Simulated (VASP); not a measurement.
The system is V.

```
V
1.0
     4.80030    0.00000    0.00000
     0.00000    4.80030    0.00000
     0.00000    0.00000    4.80030
V
8
Direct
  0.00000 0.00000 0.00000
  0.50000 0.50000 0.50000
  0.25000 0.00000 0.50000
  0.75000 0.00000 0.50000
  0.50000 0.25000 0.00000
  0.50000 0.75000 0.00000
  0.00000 0.50000 0.25000
  0.00000 0.50000 0.75000
```

* Program: VASP 6.6.1
* Task: relaxation of cell and atoms
* Functional: PBEsol
* Potentials or basis: VASP PAW PBE potentials, release 64 (V_sv)
* Cutoff: 500 eV
* k mesh: 5 × 5 × 5
* Occupations: fermi-dirac, width 0.1 eV
* Spin: no spin polarisation

At the start: pressure -8.1 GPa; volume 13.83 Å³/atom.

Task: How do energy, volume and symmetry change on relaxing?

Result: Over 4 steps the energy falls by 15.5 meV/atom and the volume is 13.23 Å³/atom (-4.3 %); space group Pm-3n (No. 223, to 0.1 Å) before and after.

The path:
```csv
step,energy change (eV),largest force (eV/Å),pressure (GPa),volume (Å³)
1,0.0000,0.0000,-8.06,110.61
2,0.1057,0.0000,12.87,99.85
3,-0.1243,0.0000,-0.13,105.91
4,-0.1243,0.0000,0.04,105.81
```

Final structure:
```
CELL_PARAMETERS angstrom
4.72987 0.00000 0.00000
0.00000 4.72987 0.00000
0.00000 0.00000 4.72987
ATOMIC_POSITIONS crystal
V 0.00000 0.00000 0.00000
V 0.50000 0.50000 0.50000
V 0.25000 0.00000 0.50000
V 0.75000 0.00000 0.50000
V 0.50000 0.25000 0.00000
V 0.50000 0.75000 0.00000
V 0.00000 0.50000 0.25000
V 0.00000 0.50000 0.75000
```

Caveat: the PAW data sets were made with another functional, which shifts forces and pressure a little.

Time and hardware: the PBEsol cell relaxation behind this (8 atoms in its input) took 3.6 min of wall time on one MPI rank of Intel Xeon (Emerald Rapids). Command: `mpirun -np 1 vasp_std > vasp.out`. The host was shared with other jobs, which can slow a run.
